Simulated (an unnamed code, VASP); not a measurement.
# Two plane-wave programs on NaTaO

```
CELL_PARAMETERS angstrom
2.30972 -2.32241 0.00000
2.30972 2.32241 0.00000
0.00000 0.00000 4.06826
ATOMIC_POSITIONS crystal
Na 0.00000 0.00000 0.50000
Ta 0.50000 0.50000 0.00000
O 0.50000 0.50000 0.50000
```

Alike in both runs: functional PBE; k mesh 5 × 5 × 5; occupations gaussian, width 0.2 eV; no spin polarisation.

The unnamed code relaxed the structure, and its values are those at the end. VASP's run is a single point on that final structure, the one shown.

```csv
,VASP,unnamed code
version,VASP 6.6.1,unnamed code
potentials or method,"VASP PAW PBE potentials, release 64 (Na_pv, Ta_pv, O)","scalar-relativistic, plane waves, PAW"
plane-wave cutoff (eV),600,420
valence electrons in the cell,24,28
```

```csv
,VASP,unnamed code,unnamed code less VASP
gap on the k mesh at the Fermi level (eV),none,none,-
pressure (GPa),0.1,0.0,-0.10
```

A gap of «none» marks a metal or a gap that the smearing closes. With one functional, cell and mesh, what is left measures potentials, basis and numerics. VASP's potentials hold 24 valence electrons a cell and the unnamed code's 28, so a difference there can come from the potentials and not from the codes.

The k mesh is coarse, so the values compare programs but aren't converged. Neither program's run includes spin-orbit coupling.

Cost of the runs:

|  | unnamed code | VASP |
| --- | --- | --- |
| wall time | 19 s | not given |
| run on | 1 thread | 1 core |
| processor | Arm Neoverse V1 | Intel Xeon 8259CL |
| launch command | `dft run input.yaml --threads 1 --pin off --max-ram 2560MiB --backend cpu --events-out ev --progress --plain --runs-dir out` | `mpirun -np 1 vasp_std > vasp.out` |

Each run was timed once on a host shared with other jobs, which can slow it. The unnamed code's time covers its whole relaxation, of 9 steps. The unnamed code was a development build.
